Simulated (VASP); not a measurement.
# MgSe (Imm2) in VASP: further runs

Runs on MgSe. Level: PBEsol. Tasks: single point.

All numbers are computed with VASP 6.6.1; they aren't measurements. Logs are shortened: lines on timing, memory, paths and dates and some standing lists are left out, and cuts for length are marked.

**1. The cell of the first run**

Symmetry: Imm2, No. 44, orthorhombic system. The conventional cell has a = 4.188 Å, b = 4.240 Å, c = 5.922 Å, α = 90.00°, β = 90.00°, γ = 90.00°. Within 3.4 Å of Mg (site symmetry mm2) lie 4 Se at 2.57 to 2.58 Å. Se (site symmetry mm2) has 4 Mg at 2.57 to 2.58 Å within 3.4 Å.

**2. Single point, PBEsol (strained cell)**

The input, INCAR:

```
SYSTEM = MgSe
PREC = Accurate
ENCUT = 600
EDIFF = 1E-6
ISMEAR = 0
SIGMA = 0.02
LREAL = .False.
LASPH = .True.
NELM = 120
ALGO = Normal
ISIF = 2
LWAVE = .False.
LCHARG = .False.
GGA = PS
NBANDS = 11
GGA_COMPAT = .False.
```

The input, KPOINTS:

```
Automatic mesh
0
Gamma
  6 6 6
  0 0 0
```

The input, POSCAR:

```
MgSe
1.0
    0.0185538229      2.9797439580      2.9611901351
    2.9797439580      0.0185538229      2.9611901351
    2.9982977809      2.9982977809      0.0000000000
Mg Se
1 1
Direct
    0.0012064341      0.0012064341     -0.0012064341
    0.2487935659      0.2487935659      0.2512064341
```

Potentials or basis: VASP PAW PBE potentials, release 64 (Mg, Se).

Started as:

```sh
cat potpaw_PBE.64/Mg/POTCAR potpaw_PBE.64/Se/POTCAR > POTCAR
mpirun -np 1 vasp_std > vasp.out
```

OUTCAR:

```text
SYSTEM = MgSe
   PREC = Accurate
   ENCUT = 600
   EDIFF = 1E-6
   ISMEAR = 0
   LREAL = .False.
   LASPH = .True.
   NELM = 120
   ISIF = 2
   GGA = PS

 ion  position               nearest neighbor table
   1  0.001  0.001  0.999-   2 2.57   2 2.57   2 2.58   2 2.58
   2  0.249  0.249  0.251-   1 2.57   1 2.57   1 2.58   1 2.58

  LATTYP: Found a body centered orthorhombic cell.
 ALAT       =     4.1877552498
 B/A-ratio  =     1.0125313283
 C/A-ratio  =     1.4142135624

  Lattice vectors:

 A1 = (   2.9797439580,   0.0185538229,  -2.9611901351)
 A2 = (  -2.9797439580,  -0.0185538229,  -2.9611901351)
 A3 = (   0.0185538229,   2.9797439580,   2.9611901351)

Analysis of symmetry for initial positions (statically):
=====================================================================
 Subroutine PRICEL returns:
 Original cell was already a primitive cell.

 Routine SETGRP: Setting up the symmetry group for a
 body centered orthorhombic supercell.

 Subroutine GETGRP returns: Found  4 space group operations
 (whereof  4 operations were pure point group operations)
 out of a pool of  8 trial point group operations.

The static configuration has the point symmetry C_2v.

Analysis of symmetry for dynamics (positions and initial velocities):
=====================================================================
 Subroutine PRICEL returns:
 Original cell was already a primitive cell.

 Routine SETGRP: Setting up the symmetry group for a
 body centered orthorhombic supercell.

 Subroutine GETGRP returns: Found  4 space group operations
 (whereof  4 operations were pure point group operations)
 out of a pool of  8 trial point group operations.

The dynamic configuration has the point symmetry C_2v.

 Subroutine INISYM returns: Found  4 space group operations
 (whereof  4 operations are pure point group operations),
 and found     1 'primitive' translations

----------------------------------------------------------------------------------------

                                     Primitive cell

  volume of cell :      52.5820

  direct lattice vectors                    reciprocal lattice vectors
     0.018553823  2.979743958  2.961190135    -0.168851029  0.168851029  0.168851029
     2.979743958  0.018553823  2.961190135     0.168851029 -0.168851029  0.168851029
     2.998297781  2.998297781  0.000000000     0.166761288  0.166761288 -0.168851029
[... 84 lines left out ...]
   EDIFF  = 0.1E-05   stopping-criterion for ELM
   LREAL  =      F    real-space projection
   EDIFFG = 0.1E-04   stopping-criterion for IOM
   NSW    =      0    number of steps for IOM
   IBRION =     -1    ionic relax: 0-MD 1-quasi-New 2-CG
   NFREE  =      0    steps in history (QN), initial steepest desc. (CG)
   ISIF   =      2    stress and relaxation
   ISYM   =      2    0-nonsym 1-usesym 2-fastsym
   POTIM  = 0.5000    time-step for ionic-motion
   TEBEG  =    0.0;   TEEND  =   0.0 temperature during run
   PSTRESS=    0.0 pullay stress
   NELECT =       8.0000    total number of electrons
   NUPDOWN=      -1.0000    fix difference up-down
   EMIN   =  10.00;   EMAX   =-10.00  energy-range for DOS
   EFERMI =   0.00;   METHOD = LEGACY
   ISMEAR =     0;   SIGMA  =   0.02  broadening in eV -4-tet -1-fermi 0-gaus
   EFERMI_NEDOS =   21; number of points for ismear=-14 and -15
   IALGO  =     38    algorithm
   IMIX   =      4    mixing-type and parameters
     AMIX     =   0.40;   BMIX     =  1.00
     AMIX_MAG =   1.60;   BMIX_MAG =  1.00
  volume/ion in A,a.u.               =      26.29       177.42
  Fermi-wavevector in a.u.,A,eV,Ry     =   0.873962  1.651548 10.392252  0.763809
  Thomas-Fermi vector in A             =   1.993426
   LORBIT       =      0    0 simple, 1 ext, 2 COOP (PROOUT), +10 PAW based schemes
   GGA     = PS    functional components
   LHFCALC =     F    Hartree Fock is set to
   AEXX    =    0.0000 exact exchange contribution
   IVDW    =     0    specifies the selected vdW correction
   LEPSILON=     F    determine dielectric tensor
   LRPA    =     F    only Hartree local field effects (RPA)
 non-spin polarized calculation
 Gauss-broadening in eV      SIGMA  =   0.02
  energy-cutoff  :      600.00
  volume of cell :       52.58
 maximum number of plane-waves:      1807
 NGX is ok and might be reduce to    36
   NGX = 17   NGY = 17   NGZ = 17

 number of electron       8.0000000 magnetization

 Free energy of the ion-electron system (eV)
  ---------------------------------------------------
  ext. energy  EPLUGINS =         0.00000000
  ---------------------------------------------------
  free energy    TOTEN  =        -8.00411302 eV

  energy without entropy =       -8.00411302  energy(sigma->0) =       -8.00411302

 E-fermi :   0.7032     XC(G=0):  -8.3535

 val. band max:        0.6137389219   @ k =   0.0000   0.0000   0.0000
 cond. band min:       3.0800783988   @ k =   0.0000   0.0000   0.0000
 fundamental gap:      2.4663394769
 Fermi energy:         0.7032144285

 k-point     1 :       0.0000    0.0000    0.0000
  band No.  band energies     occupation
      1     -11.0421      2.00000
      2       0.5393      2.00000
      3       0.5922      2.00000
      4       0.6137      2.00000
      5       3.0801      0.00000
      6       7.5604      0.00000
      7       7.6411      0.00000
      8       7.7129      0.00000
      9      10.7761      0.00000
     10      10.8784      0.00000
     11      12.1170      0.00000
[... 309 lines left out ...]
 k-point    24 :       0.5000    0.5000    0.1667
  band No.  band energies     occupation
      1     -10.3453      2.00000
      2      -2.1790      2.00000
      3      -0.9303      2.00000
      4      -0.3445      2.00000
      5       4.5609      0.00000
      6       6.1232      0.00000
      7       9.2737      0.00000
      8      10.1746      0.00000
      9      11.3695      0.00000
     10      13.4564      0.00000
     11      14.3342      0.00000

 [... further k-points ...]
[... 5 lines left out ...]
  --------------------------------------------------------------------------------------
  -------------------------------------------------------------------------------------
  Total       -0.0895727     -0.0895727     -0.0566929     -0.0922883      0.0000000      0.0000000
  in kB       -2.7292847     -2.7292847     -1.7274368     -2.8120295      0.0000000      0.0000000
  external PRESSURE =      -2.3953354 kB  Pullay stress =       0.0000000 kB

 VOLUME and BASIS-vectors are now :
 -----------------------------------------------------------------------------
  energy-cutoff  :      600.00
  volume of cell :       52.58
      direct lattice vectors                 reciprocal lattice vectors
     0.018553823  2.979743958  2.961190135    -0.168851029  0.168851029  0.168851029
     2.979743958  0.018553823  2.961190135     0.168851029 -0.168851029  0.168851029
     2.998297781  2.998297781  0.000000000     0.166761288  0.166761288 -0.168851029

 POSITION                                       TOTAL-FORCE (eV/Angst)
 -----------------------------------------------------------------------------------
      2.99830      2.99830      0.00714        -0.000000     -0.000000      0.000575
      1.49915      1.49915      1.47345         0.000000      0.000000     -0.000575
 -----------------------------------------------------------------------------------
    total drift:                                0.000000      0.000000     -0.000011

  FREE ENERGIE OF THE ION-ELECTRON SYSTEM (eV)
  ---------------------------------------------------
  free  energy   TOTEN  =        -8.0041130210 eV

  energy  without entropy=       -8.0041130210  energy(sigma->0) =       -8.00411302
```

OSZICAR:

```text
N       E                     dE             d eps       ncg     rms          rms(c)
DAV:   1     0.279995655197E+02    0.28000E+02   -0.35001E+03  1012   0.638E+02
DAV:   2    -0.617867974576E+01   -0.34178E+02   -0.32557E+02  1198   0.993E+01
DAV:   3    -0.835280192694E+01   -0.21741E+01   -0.21706E+01  1256   0.274E+01
DAV:   4    -0.836801269628E+01   -0.15211E-01   -0.15210E-01  1188   0.274E+00
DAV:   5    -0.836813821750E+01   -0.12552E-03   -0.12552E-03  1230   0.240E-01    0.292E+00
DAV:   6    -0.804510646654E+01    0.32303E+00   -0.65848E-01  1108   0.282E+00    0.173E+00
DAV:   7    -0.800299760194E+01    0.42109E-01   -0.23824E-01  1174   0.181E+00    0.948E-01
DAV:   8    -0.800433094148E+01   -0.13333E-02   -0.10338E-02  1153   0.517E-01    0.335E-01
DAV:   9    -0.800407300536E+01    0.25794E-03   -0.55421E-04  1216   0.110E-01    0.170E-01
DAV:  10    -0.800411118870E+01   -0.38183E-04   -0.34355E-04  1117   0.757E-02    0.194E-02
DAV:  11    -0.800411248187E+01   -0.12932E-05   -0.22806E-05  1207   0.193E-02    0.186E-02
DAV:  12    -0.800411302100E+01   -0.53913E-06   -0.14701E-06  1165   0.590E-03
   1 F= -.80041130E+01 E0= -.80041130E+01  d E =-.106109E-12
```

stdout:

```text
POSCAR found type information on POSCAR MgSe
 POSCAR found :  2 types and       2 ions
 scaLAPACK will be used
 -----------------------------------------------------------------------------
|                                                                             |
|                                                                             |
|     You enforced a specific xc type in the INCAR file but a different       |
|     I HOPE YOU KNOW WHAT YOU ARE DOING!                                     |
|                                                                             |
 -----------------------------------------------------------------------------

 LDA part: xc-table for (Slater+PW92), standard interpolation
 POSCAR, INCAR and KPOINTS ok, starting setup
 FFT: planning ... GRIDC
 FFT: planning ... GRID_SOFT
 FFT: planning ... GRID
 WAVECAR not read
 entering main loop
```

It took 35 s on 1 thread of Intel Xeon 8259CL, shared host; peak memory 0.22 GiB.

What came out:

```yaml
Free_energy: -8.0041 eV
Pressure: -0.2 GPa
Band_gap_on_the_k_mesh: 2.47 eV
```

Stress tensor (GPa, compression positive):
```
-0.27 -0.28  0.00
-0.28 -0.27  0.00
 0.00  0.00 -0.17
```

Levels at points of the mesh, in eV from the valence-band top:
```
           k point  band 1  band 2  band 3  band 4  band 5  band 6  band 7  band 8
(0.00, 0.00, 0.00)  -11.66   -0.07   -0.02    0.00    2.47    6.95    7.03    7.10
(0.50, 0.00, 0.00)  -11.09   -3.27   -0.45   -0.39    4.07    6.73    6.85    7.97
(0.50, 0.50, 0.00)  -10.91   -2.98   -1.23   -1.12    3.24    4.75   10.60   11.11
(0.00, 0.00, 0.50)  -11.10   -3.29   -0.38   -0.38    4.12    6.85    6.86    7.98
(0.50, 0.00, 0.50)  -10.91   -3.00   -1.14   -1.14    3.26    4.79   10.52   11.10
```

Caveat: the cell differs from its parent crystal (strained cell); the PAW data sets were made with another functional, which shifts forces and pressure a little.

**3. Single point, PBEsol (strained cell)**

The input, INCAR:

```
SYSTEM = MgSe
PREC     = Accurate       ! precision mode
ENCUT    = 600            ! plane-wave cutoff, eV
EDIFF    = 1E-6           ! SCF threshold, eV
ISMEAR   = 0              ! smearing method
SIGMA    = 0.02           ! smearing width, eV
LREAL    = .False.        ! projectors in reciprocal space
LASPH    = .True.         ! aspherical terms in the spheres
NELM     = 120            ! most SCF steps
ALGO     = Normal         ! electronic algorithm
ISIF     = 2              ! what is computed and relaxed
LWAVE    = .False.        ! write WAVECAR
LCHARG   = .False.        ! write CHGCAR
GGA      = PS             ! functional
NBANDS   = 11             ! bands
GGA_COMPAT= .False.
```

KPOINTS is that of step 2.

The input, POSCAR:

```
MgSe
1.0
    0.0184543227      2.9798434582      2.9578508298
    2.9798434582      0.0184543227      2.9578508298
    2.9982977809      2.9982977809      0.0000000000
Mg Se
1 1
Direct
    0.0012064341      0.0012064341     -0.0012064341
    0.2487935659      0.2487935659      0.2512064341
```

Potentials or basis: VASP PAW PBE potentials, release 64 (Mg, Se).

Started as:

```sh
cat potpaw_PBE.64/Mg/POTCAR potpaw_PBE.64/Se/POTCAR > POTCAR
mpirun -np 1 vasp_std > vasp.out
```

Wall time 31 s (1 thread of Intel Xeon 8259CL, shared host); peak memory 0.22 GiB.

It converged, with:

* Free energy: -8.0042 eV
* Pressure: -0.2 GPa
* Band gap on the k mesh: 2.47 eV

Stress tensor (GPa, compression positive):
```
-0.23 -0.28  0.00
-0.28 -0.23  0.00
 0.00  0.00 -0.11
```

Levels at points of the mesh, in eV from the valence-band top:
| k point | band 1 | band 2 | band 3 | band 4 | band 5 | band 6 | band 7 | band 8 |
| --- | --- | --- | --- | --- | --- | --- | --- | --- |
| (0.00, 0.00, 0.00) | -11.66 | -0.07 | -0.02 | 0.00 | 2.47 | 6.95 | 7.03 | 7.10 |
| (0.50, 0.00, 0.00) | -11.09 | -3.27 | -0.45 | -0.39 | 4.07 | 6.73 | 6.85 | 7.98 |
| (0.50, 0.50, 0.00) | -10.91 | -2.97 | -1.23 | -1.12 | 3.24 | 4.75 | 10.62 | 11.11 |
| (0.00, 0.00, 0.50) | -11.10 | -3.29 | -0.38 | -0.38 | 4.13 | 6.85 | 6.86 | 7.98 |
| (0.50, 0.00, 0.50) | -10.92 | -3.01 | -1.14 | -1.14 | 3.26 | 4.80 | 10.52 | 11.10 |

Caveat: the cell differs from its parent crystal (strained cell); the PAW data sets were made with another functional, which shifts forces and pressure a little.

**4. Single point, PBEsol (strained cell)**

The input, INCAR:

```
SYSTEM = MgSe
ALGO     = Normal         ! electronic algorithm
EDIFF    = 1E-6           ! SCF threshold, eV
ENCUT    = 600            ! plane-wave cutoff, eV
GGA      = PS             ! functional
GGA_COMPAT= .False.      
ISIF     = 2              ! what is computed and relaxed
ISMEAR   = 0              ! smearing method
LASPH    = .True.         ! aspherical terms in the spheres
LCHARG   = .False.        ! write CHGCAR
LREAL    = .False.        ! projectors in reciprocal space
LWAVE    = .False.        ! write WAVECAR
NBANDS   = 11             ! bands
NELM     = 120            ! most SCF steps
PREC     = Accurate       ! precision mode
SIGMA    = 0.02           ! smearing width, eV
```

The input, KPOINTS:

```
k-points
0
Gamma
  6 6 6
  0 0 0
```

The input, POSCAR:

```
MgSe
1.0
    0.0170166687      2.9812811122      2.9517576975
    2.9812811122      0.0170166687      2.9517576975
    2.9982977809      2.9982977809      0.0000000000
Mg Se
1 1
Direct
    0.0011476978      0.0011476978     -0.0011476978
    0.2488523022      0.2488523022      0.2511476978
```

Started as:

```sh
cat potpaw_PBE.64/Mg/POTCAR potpaw_PBE.64/Se/POTCAR > POTCAR
mpirun -np 1 vasp_std > vasp.out
```

Wall time 37 s (1 thread of Intel Xeon 8259CL, shared host); peak memory 0.23 GiB.

Results (log left out):

- Free energy: -8.0042 eV
- Pressure: -0.1 GPa
- Band gap on the k mesh: 2.48 eV

Stress tensor (GPa, compression positive):
```
-0.19 -0.25  0.00
-0.25 -0.19  0.00
 0.00  0.00 -0.03
```

Levels at points of the mesh, in eV from the valence-band top:
```
           k point  band 1  band 2  band 3  band 4  band 5  band 6  band 7  band 8
(0.00, 0.00, 0.00)  -11.66   -0.07   -0.01    0.00    2.48    6.96    7.04    7.10
(0.50, 0.00, 0.00)  -11.09   -3.27   -0.45   -0.38    4.08    6.73    6.87    7.99
(0.50, 0.50, 0.00)  -10.90   -2.96   -1.23   -1.13    3.24    4.74   10.65   11.12
(0.00, 0.00, 0.50)  -11.10   -3.29   -0.39   -0.37    4.13    6.84    6.88    7.99
(0.50, 0.00, 0.50)  -10.91   -3.01   -1.14   -1.13    3.27    4.81   10.53   11.09
```

Caveat: the cell differs from its parent crystal (strained cell); the PAW data sets were made with another functional, which shifts forces and pressure a little.

**5. Single point, PBEsol (strained cell)**

The input, INCAR:

```
ALGO = Normal ; EDIFF = 1E-6
ENCUT = 600 ; GGA = PS
GGA_COMPAT = F ; ISIF = 2
ISMEAR = 0 ; LASPH = T
LCHARG = F ; LREAL = F
LWAVE = F ; NBANDS = 11
NELM = 120 ; PREC = Accurate
SIGMA = 0.02
```

The input, KPOINTS:

```
k-points
0
Gamma
  6 6 6
```

The input, POSCAR:

```
MgSe
1.0
    0.0156823070      2.9826154739      2.9490015352
    2.9826154739      0.0156823070      2.9490015352
    2.9982977809      2.9982977809      0.0000000000
Mg Se
1 1
Direct
    0.0010688066      0.0010688066     -0.0010688066
    0.2489311934      0.2489311934      0.2510688066
```

Started as:

```sh
cat potpaw_PBE.64/Mg/POTCAR potpaw_PBE.64/Se/POTCAR > POTCAR
mpirun -np 1 vasp_std > vasp.out
```

Wall time 34 s (1 thread of Intel Xeon 8259CL, shared host); peak memory 0.22 GiB.

Results (log left out):

```
Free energy            : -8.0043 eV
Pressure               : -0.1 GPa
Band gap on the k mesh : 2.49 eV
```

Stress tensor (GPa, compression positive):
```
-0.20 -0.23  0.00
-0.23 -0.20  0.00
 0.00  0.00 -0.02
```

Levels at points of the mesh, in eV from the valence-band top:
| k point | band 2 | band 3 | band 4 | band 5 | band 6 | band 7 |
| --- | --- | --- | --- | --- | --- | --- |
| (0.00, 0.00, 0.00) | -0.06 | 0.00 | 0.00 | 2.49 | 6.97 | 7.04 |
| (0.50, 0.00, 0.00) | -3.26 | -0.45 | -0.37 | 4.09 | 6.73 | 6.88 |
| (0.50, 0.50, 0.00) | -2.96 | -1.23 | -1.14 | 3.25 | 4.74 | 10.66 |
| (0.00, 0.00, 0.50) | -3.28 | -0.39 | -0.36 | 4.13 | 6.84 | 6.89 |
| (0.50, 0.00, 0.50) | -3.01 | -1.13 | -1.12 | 3.27 | 4.82 | 10.53 |

Caveat: the cell differs from its parent crystal (strained cell); the PAW data sets were made with another functional, which shifts forces and pressure a little.

**6. Summary**

| cell | gap on the mesh (eV) | pressure (GPa) |
| --- | --- | --- |
| a = 4.201, b = 4.201, c = 4.240 Å, angles 59.7, 59.7, 59.8°, 2 atoms, atomic positions A | 2.47 | -0.2 |
| a = 4.199, b = 4.199, c = 4.240 Å, angles 59.7, 59.7, 59.8°, 2 atoms, atomic positions A | 2.47 | -0.2 |
| a = 4.195, b = 4.195, c = 4.240 Å, angles 59.6, 59.6, 59.9°, 2 atoms, atomic positions B | 2.48 | -0.1 |
| a = 4.194, b = 4.194, c = 4.240 Å, angles 59.6, 59.6, 60.0°, 2 atoms, atomic positions B | 2.49 | -0.1 |

Alike in all rows: task single point; level PBEsol; potentials or basis VASP PAW PBE potentials, release 64 (Mg, Se); no spin polarisation; k mesh 6 × 6 × 6; cutoff (eV) 600; smearing gaussian 0.02 eV.

Caveats: the PAW data sets were made with another functional, which shifts forces and pressure a little.

Absolute energies hang on the potentials; compare differences alone.
